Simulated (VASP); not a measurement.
A run of VASP 6.6.1 is set up as follows.

INCAR

```
ALGO = Normal ; EDIFF = 1E-6
ENCUT = 600 ; GGA = PE
GGA_COMPAT = F ; ISIF = 2
ISMEAR = 0 ; IVDW = 13
LASPH = T ; LCHARG = F
LREAL = F ; LWAVE = F
NBANDS = 49 ; NELM = 120
PREC = Accurate ; SIGMA = 0.1861
```

The input KPOINTS:

```
k-points
0
Gamma
  4 4 4
```

The input POSCAR:

```
NaGaO3
1.0
    2.5509510000      4.4183750000      0.0000000000
   -2.5509510000      4.4183750000      0.0000000000
    0.0000000000     -2.9455800000      5.1112080000
Na Ga O
2 2 6
Direct
    0.6391000000      0.6391000000      0.9173000000
    0.3609000000      0.3609000000      0.0827000000
    0.8390400000      0.8390400000      0.5171200000
    0.1609600000      0.1609600000      0.4828800000
    0.8099000000      0.0413000000      0.2914000000
    0.4402000000      0.8099000000      0.2914000000
    0.0413000000      0.4402000000      0.2914000000
    0.1901000000      0.9587000000      0.7086000000
    0.5598000000      0.1901000000      0.7086000000
    0.9587000000      0.5598000000      0.7086000000
```

Potentials or basis: VASP PAW PBE potentials, release 64 (Na_pv, Ga_d, O).

Run with:

```bash
$ cat potpaw_PBE.64/Na_pv/POTCAR potpaw_PBE.64/Ga_d/POTCAR potpaw_PBE.64/O/POTCAR > POTCAR
$ mpirun -np 1 vasp_std > vasp.out
```

Question: What does it give for the band gap on the k mesh?

Answer: Zero (bands 38 and 39 overlap by 0.06 eV).

Question: Predict the dispersion energy per atom.

Answer: -0.163 eV.

Question: Estimate the largest force.

Answer: 0.873 eV/Å.

Stress tensor (GPa, compression positive):
```
9.78 0.00 0.00
0.00 9.78 0.00
0.00 0.00 9.94
```

Caveat: the k points lie up to 0.37 Å⁻¹ apart.

The PBE+D4 single point behind this (10 atoms in its input) took 2.3 min (wall time) on one MPI rank of Intel Xeon 8481C. The host was shared, so the time is rough.
